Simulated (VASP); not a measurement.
# MgSe (P1) in VASP: notebook

Runs on MgSe. Level: PBEsol. Tasks: single point.

Everything below comes from runs of VASP 6.6.1. Logs are shortened: lines on timing, memory, paths and dates and some standing lists are left out, and cuts for length are marked.

**1. The cell of the first run**

The typed cell holds 4 atoms: a = 4.220 Å, b = 4.229 Å, c = 6.785 Å, α = 90.10°, β = 90.29°, γ = 120.21°.

**2. Single point, PBEsol (equal xy, yz and zx engineering shears of -0.5 %)**

Contents of INCAR:

```
ALGO     = Normal         # electronic algorithm
EDIFF    = 1E-6           # SCF threshold, eV
ENCUT    = 600            # plane-wave cutoff, eV
GGA      = PS             # functional
GGA_COMPAT= False        
ISIF     = 2              # what is computed and relaxed
ISMEAR   = 0              # smearing method
LASPH    = True           # aspherical terms in the spheres
LCHARG   = True           # write CHGCAR
LELF     = True           # ELF
LREAL    = False          # projectors in reciprocal space
LVHAR    = True         
LWAVE    = False          # write WAVECAR
NBANDS   = 16             # bands
NELM     = 120            # most SCF steps
PREC     = Accurate       # precision mode
SIGMA    = 0.01           # smearing width, eV
```

Contents of KPOINTS:

```
k-points
0
Gamma
  6 6 4
```

Contents of POSCAR:

```
MgSe
1.0
    4.2194985560     -0.0105487464     -0.0105487464
   -2.1188847603      3.6594673139     -0.0038611092
   -0.0169617569     -0.0169617569      6.7847027756
Mg Se
2 2
Direct
    0.6674454850      0.3337977091      0.4976382830
    0.3338124732      0.6671232301      0.9976379220
    0.6646576287      0.3328612789      0.8773580581
    0.3340844131      0.6662177819      0.3773657369
```

Potentials or basis: VASP PAW PBE potentials, release 64 (Mg, Se).

Started as:

```
$ cat potpaw_PBE.64/Mg/POTCAR potpaw_PBE.64/Se/POTCAR > POTCAR
$ mpirun -np 1 vasp_std > vasp.out
```

OUTCAR:

```text
EDIFF = 1E-6
   ENCUT = 600
   GGA = PS
   ISIF = 2
   ISMEAR = 0
   LASPH = True
   LREAL = False
   NELM = 120
   PREC = Accurate

 ion  position               nearest neighbor table
   1  0.667  0.334  0.498-   4 2.57   4 2.57   4 2.57   3 2.58
   2  0.334  0.667  0.998-   3 2.57   3 2.57   3 2.57   4 2.58
   3  0.665  0.333  0.877-   2 2.57   2 2.57   2 2.57   1 2.58
   4  0.334  0.666  0.377-   1 2.57   1 2.57   1 2.57   2 2.58

  LATTYP: Found a triclinic cell.
 ALAT       =     4.2103910359
 B/A-ratio  =     1.0021693690
 C/A-ratio  =     1.6114287538
 COS(alpha) =     0.0049936876
 COS(beta)  =     0.0068363025
 COS(gamma) =     0.4967506424

  Lattice vectors:

 A1 = (   2.1006137957,   3.6489185675,  -0.0144098556)
 A2 = (   4.2194985560,  -0.0105487464,  -0.0105487464)
 A3 = (   0.0169617569,   0.0169617569,  -6.7847027756)

Analysis of symmetry for initial positions (statically):
=====================================================================
 Subroutine PRICEL returns:
 Original cell was already a primitive cell.

 Routine SETGRP: Setting up the symmetry group for a
 triclinic supercell.

 Subroutine GETGRP returns: Found  1 space group operations
 (whereof  1 operations were pure point group operations)
 out of a pool of  2 trial point group operations.

The static configuration has the point symmetry C_1 .

Analysis of symmetry for dynamics (positions and initial velocities):
=====================================================================
 Subroutine PRICEL returns:
 Original cell was already a primitive cell.

 Routine SETGRP: Setting up the symmetry group for a
 triclinic supercell.

 Subroutine GETGRP returns: Found  1 space group operations
 (whereof  1 operations were pure point group operations)
 out of a pool of  2 trial point group operations.

The dynamic configuration has the point symmetry C_1 .

 Subroutine INISYM returns: Found  1 space group operations
 (whereof  1 operations are pure point group operations),
 and found     1 'primitive' translations

----------------------------------------------------------------------------------------

                                     Primitive cell

  volume of cell :     104.6104

[... 84 lines left out ...]
   ISTART =      0    job   : 0-new  1-cont  2-samecut
   ICHARG =      2    charge: 1-file 2-atom 10-const
   ISPIN  =      1    spin polarized calculation?
   LNONCOLLINEAR =      F non collinear calculations
   LSORBIT =      F    spin-orbit coupling
   LASPH  =      T    aspherical Exc in radial PAW
   ENCUT  =  600.0 eV  44.10 Ry    6.64 a.u.   8.43  8.45 13.55*2*pi/ulx,y,z
   NELM   =    120;   NELMIN=  2; NELMDL= -5     # of ELM steps
   EDIFF  = 0.1E-05   stopping-criterion for ELM
   LREAL  =      F    real-space projection
   EDIFFG = 0.1E-04   stopping-criterion for IOM
   NSW    =      0    number of steps for IOM
   IBRION =     -1    ionic relax: 0-MD 1-quasi-New 2-CG
   NFREE  =      0    steps in history (QN), initial steepest desc. (CG)
   ISIF   =      2    stress and relaxation
   ISYM   =      2    0-nonsym 1-usesym 2-fastsym
   POTIM  = 0.5000    time-step for ionic-motion
   TEBEG  =    0.0;   TEEND  =   0.0 temperature during run
   PSTRESS=    0.0 pullay stress
   NELECT =      16.0000    total number of electrons
   NUPDOWN=      -1.0000    fix difference up-down
   EMIN   =  10.00;   EMAX   =-10.00  energy-range for DOS
   EFERMI =   0.00;   METHOD = LEGACY
   ISMEAR =     0;   SIGMA  =   0.01  broadening in eV -4-tet -1-fermi 0-gaus
   EFERMI_NEDOS =   21; number of points for ismear=-14 and -15
   IALGO  =     38    algorithm
   IMIX   =      4    mixing-type and parameters
     AMIX     =   0.40;   BMIX     =  1.00
     AMIX_MAG =   1.60;   BMIX_MAG =  1.00
  volume/ion in A,a.u.               =      26.15       176.49
  Fermi-wavevector in a.u.,A,eV,Ry     =   0.875501  1.654456 10.428886  0.766501
  Thomas-Fermi vector in A             =   1.995180
   LORBIT       =      0    0 simple, 1 ext, 2 COOP (PROOUT), +10 PAW based schemes
   GGA     = PS    functional components
   LHFCALC =     F    Hartree Fock is set to
   AEXX    =    0.0000 exact exchange contribution
   IVDW    =     0    specifies the selected vdW correction
   LEPSILON=     F    determine dielectric tensor
   LRPA    =     F    only Hartree local field effects (RPA)
 non-spin polarized calculation
 Gauss-broadening in eV      SIGMA  =   0.01
  energy-cutoff  :      600.00
  volume of cell :      104.61
 maximum number of plane-waves:      3536
 NGX is ok and might be reduce to    36
   NGX = 17   NGY = 17   NGZ = 27

 number of electron      15.9999999 magnetization

 Free energy of the ion-electron system (eV)
  ---------------------------------------------------
  ext. energy  EPLUGINS =         0.00000000
  ---------------------------------------------------
  free energy    TOTEN  =       -16.03389975 eV

  energy without entropy =      -16.03389975  energy(sigma->0) =      -16.03389975

 E-fermi :   0.7879     XC(G=0):  -8.3643

 val. band max:        0.6973177620   @ k =   0.0000   0.0000   0.0000
 cond. band min:       3.2173116888   @ k =   0.0000   0.0000   0.0000
 fundamental gap:      2.5199939267
 Fermi energy:         0.7879113713

 k-point     1 :       0.0000    0.0000    0.0000
  band No.  band energies     occupation
      1     -11.0372      2.00000
      2     -10.4396      2.00000
      3      -2.6314      2.00000
      4       0.1337      2.00000
      5       0.1647      2.00000
      6       0.5926      2.00000
[... 433 lines left out ...]
      3      -2.5399      2.00000
      4      -2.1723      2.00000
      5      -0.8538      2.00000
      6      -0.4920      2.00000
[... 8 lines left out ...]
     15       9.9385      0.00000
     16      10.7969      0.00000

 [... further k-points ...]
[... 5 lines left out ...]
  --------------------------------------------------------------------------------------
  -------------------------------------------------------------------------------------
  Total        0.0125969      0.0135347     -0.0030401      0.0459370      0.0444732      0.0444642
  in kB        0.1929301      0.2072930     -0.0465609      0.7035558      0.6811355      0.6809982
  external PRESSURE =       0.1178874 kB  Pullay stress =       0.0000000 kB

 VOLUME and BASIS-vectors are now :
 -----------------------------------------------------------------------------
  energy-cutoff  :      600.00
  volume of cell :      104.61
      direct lattice vectors                 reciprocal lattice vectors
     4.219498556 -0.010548746 -0.010548746     0.237340890  0.137424813  0.000936914
    -2.118884760  3.659467314 -0.003861109     0.000685869  0.273661667  0.000685869
    -0.016961757 -0.016961757  6.784702776     0.000369404  0.000369404  0.147392239

 POSITION                                       TOTAL-FORCE (eV/Angst)
 -----------------------------------------------------------------------------------
      2.10057      1.20604      3.36800        -0.000082      0.000044      0.000487
     -0.02196      2.42087      6.76258         0.000138      0.000039      0.000372
      2.08435      1.19620      5.94432        -0.000171     -0.000013     -0.000450
     -0.00837      2.42808      2.55422         0.000115     -0.000071     -0.000409
 -----------------------------------------------------------------------------------
    total drift:                                0.000198      0.000148     -0.000370

  FREE ENERGIE OF THE ION-ELECTRON SYSTEM (eV)
  ---------------------------------------------------
  free  energy   TOTEN  =       -16.0338997473 eV

  energy  without entropy=      -16.0338997473  energy(sigma->0) =      -16.03389975
```

Wall time 1.9 min (1 thread of Intel Xeon Platinum 8259CL at 2.50GHz (Skylake/Cascade Lake), shared host); peak memory 0.34 GiB.

Results:

* Free energy: -16.0339 eV
* Pressure: 0.0 GPa
* Band gap on the k mesh: 2.52 eV, direct

Stress tensor (GPa, compression positive):
```
0.02 0.07 0.07
0.07 0.02 0.07
0.07 0.07 0.00
```

Levels at points of the mesh, in eV from the valence-band top:
```
           k point  band 5  band 6  band 7  band 8  band 9  band 10  band 11  band 12
(0.00, 0.00, 0.00)   -0.53   -0.10   -0.09    0.00    2.52     3.80     6.67     6.73
(0.50, 0.00, 0.00)   -1.98   -1.29   -0.99   -0.48    4.01     4.53     5.04     6.74
(0.00, 0.50, 0.00)   -1.98   -1.27   -1.00   -0.47    4.03     4.55     5.06     6.77
(0.50, 0.50, 0.00)   -1.98   -1.25   -1.01   -0.45    4.05     4.57     5.08     6.80
(0.00, 0.00, 0.50)   -0.35   -0.34   -0.32   -0.31    4.06     4.06     6.85     6.86
(0.50, 0.00, 0.50)   -0.93   -0.93   -0.89   -0.85    3.91     3.92     5.46     5.52
(0.00, 0.50, 0.50)   -0.91   -0.91   -0.88   -0.85    3.92     3.92     5.47     5.52
(0.50, 0.50, 0.50)   -0.89   -0.89   -0.87   -0.86    3.92     3.92     5.49     5.51
```

Caveat: the cell differs from its parent crystal (equal xy, yz and zx engineering shears of -0.5 %); the PAW data sets were made with another functional, which shifts forces and pressure a little.

**3. Single point, PBEsol (equal xy, yz and zx engineering shears of +0.5 %)**

Contents of INCAR:

```
ALGO = Normal
EDIFF = 1E-6
ENCUT = 600
GGA = PS
GGA_COMPAT = False
ISIF = 2
ISMEAR = 0
LASPH = True
LCHARG = False
LREAL = False
LWAVE = False
NBANDS = 16
NELM = 120
PREC = Accurate
SIGMA = 0.01
```

KPOINTS is that of step 2.

Contents of POSCAR:

```
MgSe
1.0
    4.2194985560      0.0105487464      0.0105487464
   -2.1006137956      3.6489185675      0.0038611092
    0.0169617569      0.0169617569      6.7847027756
Mg Se
2 2
Direct
    0.6659246133      0.3328803843      0.4976382120
    0.3328278755      0.6662063412      0.9976379616
    0.6686245329      0.3337785874      0.8773582769
    0.3326229784      0.6671346871      0.3773655495
```

Potentials or basis: VASP PAW PBE potentials, release 64 (Mg, Se).

Started as:

```
$ cat potpaw_PBE.64/Mg/POTCAR potpaw_PBE.64/Se/POTCAR > POTCAR
$ mpirun -np 1 vasp_std > vasp.out
```

OUTCAR:

```text
EDIFF = 1E-6
   ENCUT = 600
   GGA = PS
   ISIF = 2
   ISMEAR = 0
   LASPH = True
   LREAL = False
   NELM = 120
   PREC = Accurate

 ion  position               nearest neighbor table
   1  0.666  0.333  0.498-   4 2.57   4 2.57   4 2.57   3 2.58
   2  0.333  0.666  0.998-   3 2.57   3 2.57   3 2.57   4 2.58
   3  0.669  0.334  0.877-   2 2.57   2 2.57   2 2.57   1 2.58
   4  0.333  0.667  0.377-   1 2.57   1 2.57   1 2.57   2 2.58

  LATTYP: Found a triclinic cell.
 ALAT       =     4.2286618798
 B/A-ratio  =     0.9956738721
 C/A-ratio  =     1.6044662290
 COS(alpha) =     0.0018363769
 COS(beta)  =     0.0068238029
 COS(gamma) =     0.5000046992

  Lattice vectors:

 A1 = (   2.1188847604,   3.6594673139,   0.0144098556)
 A2 = (  -2.1006137956,   3.6489185675,   0.0038611092)
 A3 = (   0.0169617569,   0.0169617569,   6.7847027756)

Analysis of symmetry for initial positions (statically):
=====================================================================
 Subroutine PRICEL returns:
 Original cell was already a primitive cell.

 Routine SETGRP: Setting up the symmetry group for a
 triclinic supercell.

 Subroutine GETGRP returns: Found  1 space group operations
 (whereof  1 operations were pure point group operations)
 out of a pool of  2 trial point group operations.

The static configuration has the point symmetry C_1 .

Analysis of symmetry for dynamics (positions and initial velocities):
=====================================================================
 Subroutine PRICEL returns:
 Original cell was already a primitive cell.

 Routine SETGRP: Setting up the symmetry group for a
 triclinic supercell.

 Subroutine GETGRP returns: Found  1 space group operations
[... 117 lines left out ...]
   PSTRESS=    0.0 pullay stress
   NELECT =      16.0000    total number of electrons
   NUPDOWN=      -1.0000    fix difference up-down
   EMIN   =  10.00;   EMAX   =-10.00  energy-range for DOS
   EFERMI =   0.00;   METHOD = LEGACY
   ISMEAR =     0;   SIGMA  =   0.01  broadening in eV -4-tet -1-fermi 0-gaus
   EFERMI_NEDOS =   21; number of points for ismear=-14 and -15
   IALGO  =     38    algorithm
   IMIX   =      4    mixing-type and parameters
     AMIX     =   0.40;   BMIX     =  1.00
     AMIX_MAG =   1.60;   BMIX_MAG =  1.00
  volume/ion in A,a.u.               =      26.15       176.49
  Fermi-wavevector in a.u.,A,eV,Ry     =   0.875501  1.654456 10.428885  0.766501
  Thomas-Fermi vector in A             =   1.995180
   LORBIT       =      0    0 simple, 1 ext, 2 COOP (PROOUT), +10 PAW based schemes
   GGA     = PS    functional components
   LHFCALC =     F    Hartree Fock is set to
   AEXX    =    0.0000 exact exchange contribution
   IVDW    =     0    specifies the selected vdW correction
   LEPSILON=     F    determine dielectric tensor
   LRPA    =     F    only Hartree local field effects (RPA)
 non-spin polarized calculation
 Gauss-broadening in eV      SIGMA  =   0.01
  energy-cutoff  :      600.00
  volume of cell :      104.61
 maximum number of plane-waves:      3534
 NGX is ok and might be reduce to    36
   NGX = 17   NGY = 17   NGZ = 27

 number of electron      15.9999999 magnetization

 Free energy of the ion-electron system (eV)
  ---------------------------------------------------
  ext. energy  EPLUGINS =         0.00000000
  ---------------------------------------------------
  free energy    TOTEN  =       -16.03389365 eV

  energy without entropy =      -16.03389365  energy(sigma->0) =      -16.03389365

 E-fermi :   0.7877     XC(G=0):  -8.3643

 val. band max:        0.6969581346   @ k =   0.0000   0.0000   0.0000
 cond. band min:       3.2173062676   @ k =   0.0000   0.0000   0.0000
 fundamental gap:      2.5203481330
 Fermi energy:         0.7877399746

 k-point     1 :       0.0000    0.0000    0.0000
  band No.  band energies     occupation
      1     -11.0372      2.00000
      2     -10.4396      2.00000
      3      -2.6314      2.00000
      4       0.1338      2.00000
      5       0.1646      2.00000
      6       0.5903      2.00000
[... 433 lines left out ...]
      3      -2.5485      2.00000
      4      -2.1905      2.00000
      5      -0.8512      2.00000
      6      -0.4532      2.00000
[... 8 lines left out ...]
     15       9.9069      0.00000
     16      10.8288      0.00000

 [... further k-points ...]
[... 5 lines left out ...]
  --------------------------------------------------------------------------------------
  -------------------------------------------------------------------------------------
  Total        0.0126390      0.0135466     -0.0029506     -0.0469440     -0.0454887     -0.0454791
  in kB        0.1935741      0.2074754     -0.0451910     -0.7189774     -0.6966894     -0.6965416
  external PRESSURE =       0.1186195 kB  Pullay stress =       0.0000000 kB

 VOLUME and BASIS-vectors are now :
 -----------------------------------------------------------------------------
  energy-cutoff  :      600.00
  volume of cell :      104.61
      direct lattice vectors                 reciprocal lattice vectors
     4.219498556  0.010548746  0.010548746     0.236656717  0.136239808 -0.000932241
    -2.100613796  3.648918567  0.003861109    -0.000682448  0.273661650 -0.000682448
     0.016961757  0.016961757  6.784702776    -0.000367562 -0.000367562  0.147392230

 POSITION                                       TOTAL-FORCE (eV/Angst)
 -----------------------------------------------------------------------------------
      2.11906      1.23012      3.38464         0.000141      0.000035      0.000464
      0.02185      2.45137      6.77476        -0.000118     -0.000001      0.000355
      2.13500      1.23987      5.96096         0.000089     -0.000048     -0.000447
      0.00851      2.44423      2.56640        -0.000112      0.000013     -0.000371
 -----------------------------------------------------------------------------------
    total drift:                               -0.000157     -0.000199     -0.000318

  FREE ENERGIE OF THE ION-ELECTRON SYSTEM (eV)
  ---------------------------------------------------
  free  energy   TOTEN  =       -16.0338936523 eV

  energy  without entropy=      -16.0338936523  energy(sigma->0) =      -16.03389365
```

OSZICAR:

```text
N       E                     dE             d eps       ncg     rms          rms(c)
DAV:   1     0.659693931384E+02    0.65969E+02   -0.61251E+03  2432   0.884E+02
DAV:   2    -0.103073037887E+02   -0.76277E+02   -0.68874E+02  3352   0.134E+02
DAV:   3    -0.166802456653E+02   -0.63729E+01   -0.63459E+01  3272   0.425E+01
DAV:   4    -0.167470146522E+02   -0.66769E-01   -0.66763E-01  2816   0.523E+00
DAV:   5    -0.167476318301E+02   -0.61718E-03   -0.61716E-03  3312   0.520E-01    0.414E+00
DAV:   6    -0.161126927614E+02    0.63494E+00   -0.77514E-01  2552   0.386E+00    0.248E+00
DAV:   7    -0.160306515500E+02    0.82041E-01   -0.32444E-01  3120   0.248E+00    0.129E+00
DAV:   8    -0.160342364020E+02   -0.35849E-02   -0.14854E-02  2664   0.682E-01    0.400E-01
DAV:   9    -0.160337594954E+02    0.47691E-03   -0.54162E-04  3096   0.136E-01    0.200E-01
DAV:  10    -0.160339040835E+02   -0.14459E-03   -0.91064E-04  2760   0.130E-01    0.419E-02
DAV:  11    -0.160338912311E+02    0.12852E-04   -0.74543E-05  3016   0.410E-02    0.226E-02
DAV:  12    -0.160338936303E+02   -0.23992E-05   -0.74251E-06  2760   0.134E-02    0.496E-03
DAV:  13    -0.160338936523E+02   -0.21974E-07   -0.25404E-07  2232   0.258E-03
   1 F= -.16033894E+02 E0= -.16033894E+02  d E =-.632947E-40
```

stdout:

```text
POSCAR found type information on POSCAR MgSe
 POSCAR found :  2 types and       4 ions
 scaLAPACK will be used
 -----------------------------------------------------------------------------
|                                                                             |
|                                                                             |
|     You enforced a specific xc type in the INCAR file but a different       |
|     I HOPE YOU KNOW WHAT YOU ARE DOING!                                     |
|                                                                             |
 -----------------------------------------------------------------------------

 LDA part: xc-table for (Slater+PW92), standard interpolation
 POSCAR, INCAR and KPOINTS ok, starting setup
 FFT: planning ... GRIDC
 FFT: planning ... GRID_SOFT
 FFT: planning ... GRID
 WAVECAR not read
 entering main loop
```

Run time: 1.8 min. Hardware: 1 thread of Intel Xeon Platinum 8259CL at 2.50GHz (Skylake/Cascade Lake), shared host; peak memory 0.35 GiB.

What came out:

```
Free energy            : -16.0339 eV
Pressure               : 0.0 GPa
Band gap on the k mesh : 2.52 eV, direct
```

Stress tensor (GPa, compression positive):
```
 0.02 -0.07 -0.07
-0.07  0.02 -0.07
-0.07 -0.07  0.00
```

Caveat: the cell differs from its parent crystal (equal xy, yz and zx engineering shears of +0.5 %); the PAW data sets were made with another functional, which shifts forces and pressure a little.

[end of part 1 of 2]
